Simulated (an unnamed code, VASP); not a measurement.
Ir4Pt in VASP and in the unnamed code

Contents of INCAR:

```
SYSTEM = Ir4Pt
ALGO = Fast
EDIFF = 1E-6
ENCUT = 520
GGA = PE
ISIF = 2
ISMEAR = 0
LASPH = .True.
LCHARG = .True.
LELF = .True.
LREAL = .False.
LVHAR = .True.
LWAVE = .False.
NBANDS = 57
NELM = 100
PREC = Accurate
SIGMA = 0.2
```

File KPOINTS:

```
k-points
0
Gamma
  12 12 1
  0 0 0
```

Contents of POSCAR:

```
Ir4Pt
1.0
    2.7564803803      0.0000000000      0.0000000000
   -1.3782401902      2.3871820344      0.0000000000
    0.0000000000      0.0000000000     22.4080765670
Ir Pt
8 2
Direct
    0.3333333333      0.6666666667      0.3978804166
    0.3333333333      0.6666666667      0.8978804166
    0.3333333333      0.6666666667      0.1998983129
    0.3333333333      0.6666666667      0.6998983129
    0.6666666667      0.3333333333      0.1021195834
    0.6666666667      0.3333333333      0.6021195834
    0.6666666667      0.3333333333      0.3001016871
    0.6666666667      0.3333333333      0.8001016871
    1.0000000000      0.0000000000      0.0000000000
    1.0000000000      0.0000000000      0.5000000000
```

Input for the unnamed code:

```yaml
crystal:
  lattice:
    - [2.7564803803, 0.0, 0.0]
    - [-1.3782401902, 2.3871820344, 0.0]
    - [0.0, 0.0, 22.408076567]
  atoms:
    - { symbol: Ir, position: [0.3333333333, 0.6666666667, 0.3978804166] }
    - { symbol: Ir, position: [0.3333333333, 0.6666666667, 0.8978804166] }
    - { symbol: Ir, position: [0.3333333333, 0.6666666667, 0.1998983129] }
    - { symbol: Ir, position: [0.3333333333, 0.6666666667, 0.6998983129] }
    - { symbol: Ir, position: [0.6666666667, 0.3333333333, 0.1021195834] }
    - { symbol: Ir, position: [0.6666666667, 0.3333333333, 0.6021195834] }
    - { symbol: Ir, position: [0.6666666667, 0.3333333333, 0.3001016871] }
    - { symbol: Ir, position: [0.6666666667, 0.3333333333, 0.8001016871] }
    - { symbol: Pt, position: [1.0, 0.0, 0.0] }
    - { symbol: Pt, position: [1.0, 0.0, 0.5] }
basis:
  ecutwfc: 420
kpoints:
  mp_grid: { grid: [12, 12, 1] }
hamiltonian:
  xc: pbe
scf:
  occupations: { method: gaussian, width: 0.2 }
  lower_state_search: "off"
output:
  forces: true
  stress: true
  eigenvalues: true
```

Alike in both runs: task single point; functional PBE; k mesh 12 × 12 × 1; occupations gaussian, width 0.2 eV; no spin polarisation.

|  | VASP | unnamed code |
| --- | --- | --- |
| version | VASP 6.6.1 | unnamed code |
| potentials or method | VASP PAW PBE potentials, release 64 (Ir, Pt) | scalar-relativistic, plane waves, PAW |
| plane-wave cutoff (eV) | 520 | 420 |
| valence electrons in the cell | 92 | 172 |

The unnamed code gave:

- gap on the k mesh at the Fermi level (eV): none
- pressure (GPa): 0.2
- traceless stress, the component that is largest in VASP (GPa): 0.35
- rms of the force components (eV/Å): 0.007

**Question.** Estimate VASP's values.

**Answer.** gap on the k mesh at the Fermi level (eV): none; pressure (GPa): 0.4; traceless stress, the component that is largest in VASP (GPa): 0.39; rms of the force components (eV/Å): 0.015.

Atom by atom the forces differ by 0.013 eV/Å (rms over components). A gap of «none» marks a metal or a gap that the smearing closes. With one functional, cell and mesh, what is left measures potentials, basis and numerics. VASP's potentials hold 92 valence electrons a cell and the unnamed code's 172, so a difference there can come from the potentials and not from the codes.

Spin-orbit coupling is off throughout.

Cost of the runs:

- unnamed code: 11 s of wall time on 1 thread of an Intel Xeon Platinum 8488C (Sapphire Rapids), started by `dft run input.yaml --threads 1 --pin off --max-ram 2560MiB --backend cpu --events-out ev --progress --plain --runs-dir out`.

Each time is that of a single run on a host shared with other jobs, which can slow it. A time includes anything else that the run computed. The unnamed code was a development build.
